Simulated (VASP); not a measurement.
TiSi18N24 (a cell with a defect): single point with PBE

The system is TiSi18N24 (a cell with a defect).

```
Si N Ti
1.0
     7.66339    0.00000    0.00000
    -3.83169    6.63669    0.00000
     0.00000    0.00000    8.77842
Si N Ti
18 24 1
Direct
  0.22955 0.82531 0.24905
  0.40551 0.23314 0.08320
  0.82322 0.59161 0.08384
  0.17528 0.40963 0.24884
  0.59328 0.76728 0.24951
  0.76896 0.17383 0.08332
  0.23476 0.81554 0.58421
  0.40115 0.22779 0.41404
  0.82422 0.58774 0.41508
  0.15381 0.38260 0.58959
  0.58584 0.75745 0.58535
  0.76700 0.17332 0.41471
  0.22829 0.82543 0.91802
  0.40534 0.22936 0.75344
  0.82312 0.58778 0.75307
  0.17565 0.41247 0.91947
  0.59361 0.76704 0.91766
  0.77199 0.17351 0.75293
  0.33460 0.66971 0.24968
  0.66525 0.33087 0.08364
  0.96784 0.66741 0.24916
  0.29560 0.97123 0.08373
  0.66896 0.69868 0.08421
  0.33361 0.30582 0.24853
  0.03087 0.33105 0.08429
  0.69968 0.02791 0.24994
  0.32738 0.65270 0.58400
  0.66229 0.32787 0.41645
  0.96575 0.66948 0.58528
  0.29314 0.96427 0.42012
  0.67260 0.70024 0.41802
  0.32732 0.29100 0.58431
  0.02701 0.33978 0.41154
  0.71603 0.02677 0.58386
  0.33535 0.67174 0.91891
  0.66278 0.32672 0.75089
  0.96673 0.67025 0.91887
  0.29137 0.96579 0.74809
  0.66176 0.68929 0.75169
  0.32961 0.30243 0.91710
  0.02598 0.35569 0.76180
  0.70198 0.02801 0.91766
  0.03303 0.01076 0.55284
```

```json
{"Program": "VASP 6.6.1", "Task": "single point", "Functional": "PBE", "Potentials or basis": "VASP PAW PBE potentials, release 64 (Si, N, Ti_sv)", "Cutoff": "520 eV", "k mesh": "1 × 1 × 1, shifted", "Occupations": "fermi-dirac, width 0.01 eV", "Spin": "no spin polarisation", "Dipole correction": "no", "Further INCAR settings": "LREAL = Auto; ALGO = Normal; EDIFF = 1e-06; NBANDS = 129; ISYM = -1"}
```

```yaml
Pressure: 2.1 GPa
Largest_force: 1.491 eV/Å
```

Forces on the atoms (eV/Å):
```
Si   0.048 -0.009 -0.013
Si   0.027  0.002 -0.018
Si   0.002 -0.036  0.010
Si   0.054 -0.059  0.030
Si  -0.023  0.005  0.011
Si  -0.010  0.007 -0.011
Si  -0.048  0.077  0.031
Si  -0.102 -0.038 -0.008
Si  -0.005  0.011  0.041
Si   0.114  0.097  0.282
Si  -0.081 -0.002  0.080
Si  -0.169  0.006  0.018
Si   0.002 -0.003  0.029
Si   0.065  0.021  0.015
Si  -0.047  0.042  0.015
Si   0.002  0.028  0.045
Si  -0.024 -0.011  0.012
Si   0.032  0.016  0.018
N    0.005 -0.051  0.048
N    0.013  0.001 -0.001
N    0.064 -0.061  0.030
N   -0.001 -0.004  0.015
N    0.027 -0.005  0.027
N    0.072  0.088 -0.056
N   -0.001  0.004  0.048
N    0.001  0.006  0.023
N   -0.048  0.046  0.025
N   -0.022  0.048  0.000
N    0.012  0.091  0.088
N    0.068 -0.015 -0.042
N    0.132  0.252  0.089
N    0.056  0.040  0.053
N    0.328 -0.483  0.226
N   -0.084  0.002  0.025
N   -0.012  0.008  0.037
N    0.026  0.021 -0.001
N   -0.020  0.024  0.022
N   -0.027  0.046  0.078
N   -0.099 -0.130  0.040
N   -0.025 -0.043 -0.014
N   -0.028  0.058  0.099
N    0.038 -0.008  0.011
Ti  -0.310 -0.090 -1.455
```

Stress tensor (GPa, compression positive):
```
 1.34  0.42 -0.69
 0.42  0.99  0.30
-0.69  0.30  4.07
```

Levels at points of the mesh, in eV from the Fermi level:
```tsv
k point	band 99	band 100	band 101	band 102	band 103	band 104	band 105	band 106
(0.25, 0.25, 0.25)	-4.14	-4.00	-0.37	-0.11	0.11	0.41	1.03	1.17
```

Run time: 7.1 min on 1 thread of Intel Xeon 8259CL, with other jobs on the host, peak memory 0.55 GiB.
